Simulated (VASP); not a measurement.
Wanted: the native input for a VASP 6.6.1 run.

```
Task                   : single point
Functional             : PBE
Potentials or basis    : VASP PAW PBE potentials, release 64 (N)
Cutoff                 : 520 eV
k mesh                 : 1 × 1 × 1
Occupations            : fermi-dirac, width 0.01 eV
Spin                   : collinear spin, ferromagnetic start
Starting moments       : [1.0] μB
Dipole correction      : no
Further INCAR settings : ALGO = Normal; EDIFF = 1e-06; NBANDS = 12; ISYM = 0
```

The structure of N lies in POSCAR:

```
N
1.0
   14.0000000000      0.0000000000      0.0000000000
    0.0000000000     14.4000000000      0.0000000000
    0.0000000000      0.0000000000     14.8000000000
N
1
Direct
    0.5000000000      0.5000000000      0.5000000000
```

The input as run:

INCAR

```
SYSTEM = N
PREC = Accurate ; ENCUT = 520
EDIFF = 1E-6 ; ISMEAR = -1
SIGMA = 0.01 ; LREAL = .FALSE.
LASPH = .TRUE. ; NELM = 200
ALGO = Normal ; ISIF = 2
LWAVE = .FALSE. ; LCHARG = .FALSE.
ISPIN = 2 ; MAGMOM = 1
LORBIT = 11 ; GGA = PE
ISYM = 0 ; NBANDS = 12
GGA_COMPAT = .FALSE.
```

KPOINTS

```
regular mesh
0
G
  1 1 1
  0 0 0
```

Potentials or basis: VASP PAW PBE potentials, release 64 (N).

The run is started by

```sh
$ cat potpaw_PBE.64/N/POTCAR > POTCAR
$ mpirun -np 1 vasp_gam > vasp.out
```

Results of the run:

```yaml
Pressure: 0.0 GPa
Band_gap_on_the_k_mesh: 4.17 eV
Net_moment: 3.00 μB per cell
Site_moments: N +1.95 μB
Valence_electrons_inside_the_program's_atomic_spheres: N 3.27
```

Wall time 14 min on 1 thread of Intel Xeon 8259CL (shared host), peak memory 2.7 GiB.
